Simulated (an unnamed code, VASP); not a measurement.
## Two plane-wave programs on Ti

```
Ti
1.0
     0.00000    2.05127    2.05127
     2.05127    0.00000    2.05127
     2.05127    2.05127    0.00000
Ti
1
Cartesian
  0.0000 0.0000 0.0000
```

Alike in both runs: functional r2SCAN; dispersion D4; k mesh 15 × 15 × 15; occupations fermi-dirac, width 0.05 eV; no spin polarisation.

The unnamed code relaxed the structure, and its values are those at the end. VASP's run is a single point on that final structure, the one shown.

|  | VASP | unnamed code |
| --- | --- | --- |
| version | VASP 6.6.1 | unnamed code |
| potentials or method | VASP PAW PBE potentials, release 64 (Ti_sv), cutoff 550 eV | plane waves, PAW |
| valence electrons in the cell | 12 | 12 |

```tsv
	VASP	unnamed code	unnamed code less VASP
pressure (GPa)	0.5	0.0	-0.45
```

VASP's potentials were made for PBE, not for r2SCAN.
